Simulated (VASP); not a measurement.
Write the native input for VASP 6.6.1 that does the following.

- Task: single point
- Functional: PBE
- Potentials or basis: VASP PAW PBE potentials, release 64 (Rb_sv, Re_sv_GW)
- Cutoff: 560 eV
- k mesh: 12 × 12 × 16
- Occupations: gaussian, width 0.1 eV
- Spin: no spin polarisation
- Dipole correction: no
- Further INCAR settings: ALGO = Normal; EDIFF = 1e-06; NBANDS = 24

The structure of Rb2Re lies in POSCAR:

```
Rb2Re
1.0
    6.1394788611      0.0000000000      0.0000000000
   -3.0697394305      5.3169446597      0.0000000000
    0.0000000000      0.0000000000      2.8572071155
Rb Re
2 1
Direct
    0.3333333333      0.6666666667      0.5000000000
    0.6666666667      0.3333333333      0.5000000000
    0.0000000000      0.0000000000      0.0000000000
```

These files were run (other wordings do the same):

INCAR

```
  PREC = Accurate
  ENCUT = 560
  EDIFF = 1E-6
  ISMEAR = 0
  SIGMA = 0.1
  LREAL = False
  LASPH = True
  NELM = 120
  ALGO = Normal
  ISIF = 2
  LWAVE = False
  LCHARG = False
  GGA = PE
  NBANDS = 24
  GGA_COMPAT = False
```

KPOINTS

```
Automatic mesh
0
Gamma
  12 12 16
```

Potentials or basis: VASP PAW PBE potentials, release 64 (Rb_sv, Re_sv_GW).

The run is started by

```bash
$ cat potpaw_PBE.64/Rb_sv/POTCAR potpaw_PBE.64/Re_sv_GW/POTCAR > POTCAR
$ mpirun -np 1 vasp_std > vasp.out
```

It gave:

| Item | Value |
| --- | --- |
| Pressure | -0.1 GPa |
| Band gap on the k mesh | zero (an odd number of electrons rules out a gap without spin polarisation) |

Caveat: spin-orbit coupling is left out, which moves the levels of the heavy elements.

It took 8.6 min on 1 thread of Intel(R) Xeon(R) Platinum 8375C CPU @ 2.90GHz (Ice Lake), with other jobs on the host, peak memory 0.53 GiB.
